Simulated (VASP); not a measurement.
Input of a VASP 6.6.1 run:

File INCAR:

```
SYSTEM = SiBN2
PREC = Accurate ; ENCUT = 600
EDIFF = 1E-7 ; ISMEAR = 0
SIGMA = 0.2 ; LREAL = .False.
LASPH = .True. ; NELM = 120
ALGO = Normal ; ISIF = 3
LWAVE = .False. ; LCHARG = .False.
GGA = PE ; IBRION = 2
NSW = 36 ; EDIFFG = -0.08
GGA_COMPAT = .False. ; NELMIN = 4
```

The input KPOINTS:

```
Automatic mesh
0
Gamma
  6 6 5
  0 0 0
```

The input POSCAR:

```
SiBN2
1.0
    3.1141239800      0.0000000000      0.0000000000
    0.0000000000      3.1141239800      0.0000000000
    0.0000000000      0.0000000000      4.2608002000
Si B N
1 1 2
Direct
    0.0000000000      0.0000000000      0.0000000000
    0.5000000000      0.5000000000      0.5000000000
    0.0000000000      0.0000000000      0.5000000000
    0.5000000000      0.5000000000      0.0000000000
```

Potentials or basis: VASP PAW PBE potentials, release 64 (Si, B, N).

Command:

```console
$ cat potpaw_PBE.64/Si/POTCAR potpaw_PBE.64/B/POTCAR potpaw_PBE.64/N/POTCAR > POTCAR
$ mpirun -np 1 vasp_std > vasp.out
```

**Question.** Predict the space group after relaxing (to 0.1 Å).

**Answer.** P4/mmm (No. 123).

**Question.** Predict the band gap on the k mesh.

**Answer.** Zero (an odd number of electrons rules out a gap without spin polarisation).

**Question.** Estimate the relaxed volume.

**Answer.** 7.34 Å³/atom.

**Question.** What does it give for the relaxed cell?

**Answer.** a = 2.810 Å, b = 2.810 Å, c = 3.720 Å, α = 90.00°, β = 90.00°, γ = 90.00°.

Stress tensor (GPa, compression positive):
```
0.09 0.00 0.00
0.00 0.09 0.00
0.00 0.00 0.87
```

Caveat: the volume moved by over 15 % at a fixed basis, so the end points are rough; an odd number of electrons without spin polarisation forces a metal; a magnetic or distorted state may lie lower.

Time and hardware: the PBE cell relaxation behind this (4 atoms in its input) needed 80 s on one MPI rank of Intel Xeon 8481C. The host was shared with other jobs, which can slow a run.
